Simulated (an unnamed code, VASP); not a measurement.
Two plane-wave programs on CO2

```
C O
1.0
     6.02402    0.00000    0.00000
     0.00000    6.02402    0.00000
     0.00000    0.00000    6.32161
C O
4 8
Direct
  0.00000 0.00000 0.00000
  0.50000 0.00000 0.50000
  0.50000 0.50000 0.00000
  0.00000 0.50000 0.50000
  0.11148 0.11148 0.11148
  0.38852 0.88852 0.61148
  0.61148 0.38852 0.88852
  0.88852 0.61148 0.38852
  0.88852 0.88852 0.88852
  0.61148 0.11148 0.38852
  0.38852 0.61148 0.11148
  0.11148 0.38852 0.61148
```

Alike in both runs: task single point; functional PBE; k mesh 4 × 4 × 4; occupations gaussian, width 0.05 eV; no spin polarisation.

|  | VASP | unnamed code |
| --- | --- | --- |
| version | VASP 6.6.1 | unnamed code |
| potentials or method | VASP PAW PBE potentials, release 64 (C, O) | scalar-relativistic, plane waves, PAW |
| plane-wave cutoff (eV) | 520 | 520 |
| valence electrons in the cell | 64 | 64 |

|  | VASP | unnamed code | unnamed code less VASP |
| --- | --- | --- | --- |
| gap on the k mesh at the Fermi level (eV) | 6.49 | 6.50 | +0.016 |
| least direct gap on the mesh (eV) | 6.49 | 6.50 | +0.016 |
| pressure (GPa) | -1.7 | -2.8 | -1.07 |
| traceless stress, the component that is largest in VASP (GPa) | -0.19 | -0.27 | -0.080 |
| rms of the force components (eV/Å) | 0.318 | 0.592 | +0.2736 |

Atom by atom the forces differ by 0.274 eV/Å (rms over components). One of these differences is far larger than is usual between the two programs; its cause wasn't traced.

Noted on VASP's run: the standard files for N, O and F lose accuracy on very short bonds.

How long it took:

- unnamed code: 5 s of wall time on 2 threads of an Intel Xeon 6975P-C (Granite Rapids), started by `dft run input.yaml --threads 2 --pin off --max-ram 4096MiB --backend cpu --events-out ev --progress --plain --runs-dir out`.

Each run was timed once on a shared host, so it is rough. A run may also have computed things that aren't shown. The unnamed code was a development build.
